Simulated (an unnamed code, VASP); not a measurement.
**Two plane-wave programs on CoO**

INCAR

```
SYSTEM = CoO
ALGO = Normal
EDIFF = 1E-6
ENCUT = 520
GGA = PE
ISIF = 2
ISMEAR = 0
ISPIN = 2
LASPH = .True.
LCHARG = .False.
LMAXMIX = 4
LORBIT = 11
LREAL = .False.
LWAVE = .False.
MAGMOM = -2.31 2.31 0.16 -0.16
NBANDS = 27
NELM = 150
PREC = Accurate
SIGMA = 0.01
```

The input KPOINTS:

```
k-points
0
Gamma
  12 12 8
  0 0 0
```

File POSCAR:

```
CoO
1.0
    3.2043134851      0.0000000000      0.0000000000
   -1.6021567425      2.7750168798      0.0000000000
    0.0000000000      0.0000000000      5.1298469804
Co O
2 2
Direct
   -0.0000000013      0.0000000013      0.0033163520
    0.3333333334      0.6666666666      0.5033173564
    0.0000000005     -0.0000000005      0.3716840583
    0.3333333341      0.6666666659      0.8716832332
```

Input for the unnamed code:

```yaml
crystal:
  lattice:
    - [3.2043134851, 0.0, 0.0]
    - [-1.6021567425, 2.7750168798, 0.0]
    - [0.0, 0.0, 5.1298469804]
  atoms:
    - { symbol: Co, position: [-1.3e-09, 1.3e-09, 0.003316352], spin: -2.31 }
    - { symbol: Co, position: [0.3333333334, 0.6666666666, 0.5033173564], spin: 2.31 }
    - { symbol: O, position: [5.0e-10, -5.0e-10, 0.3716840583], spin: 0.16 }
    - { symbol: O, position: [0.3333333341, 0.6666666659, 0.8716832332], spin: -0.16 }
basis:
  ecutwfc: 420
kpoints:
  mp_grid: { grid: [12, 12, 8] }
  band_path: { path: [VBM, CBM], npoints: 2 }
hamiltonian:
  xc: pbe
scf:
  occupations: { method: gaussian, width: 0.01 }
output:
  forces: true
  stress: true
  eigenvalues: true
  populations: true
magnetization:
  spin_polarized: true
checkpoint:
  read: start.run
  write: ck
  compress: false
  write_wavefunctions: false
  write_every: 100000
```

Alike in both runs: task single point; functional PBE; k mesh 12 × 12 × 8; occupations gaussian, width 0.01 eV; collinear spin.

|  | VASP | unnamed code |
| --- | --- | --- |
| version | VASP 6.6.1 | unnamed code |
| potentials or method | VASP PAW PBE potentials, release 64 (Co, O) | scalar-relativistic, plane waves, PAW |
| plane-wave cutoff (eV) | 520 | 420 |
| valence electrons in the cell | 30 | 46 |

|  | VASP | unnamed code | unnamed code less VASP |
| --- | --- | --- | --- |
| gap on the k mesh at the Fermi level (eV) | 0.08 | 0.07 | -0.007 |
| least direct gap on the mesh (eV) | 0.20 | 0.18 | -0.013 |
| pressure (GPa) | 1.9 | 2.0 | +0.08 |
| traceless stress, the component that is largest in VASP (GPa) | 3.89 | 3.90 | +0.014 |
| net moment per atom (μB) | 0.00 | 0.00 | 0.000 |
| size of the moment on the site where the two differ most (μB) | 2.28 | 2.10 | -0.178 |

Site moments also hang on the region over which each program counts them. The functional is the same, so the differences come from potentials, cutoffs and numerics. VASP's potentials hold 30 valence electrons a cell and the unnamed code's 46, so a difference there can come from the potentials and not from the codes. The unnamed code's warnings: stability check not made.

Time and hardware:

- unnamed code: 18 s of wall time on 1 thread of an AMD EPYC 9R45 (Zen 5), started by `dft run input.yaml --threads 1 --pin off --max-ram 2560MiB --backend cpu --events-out ev --progress --plain --runs-dir out`.

Each time is that of a single run on a shared host, so it is rough. A time includes anything else that the run computed. The unnamed code was a development build. These times show the scale of the cost.
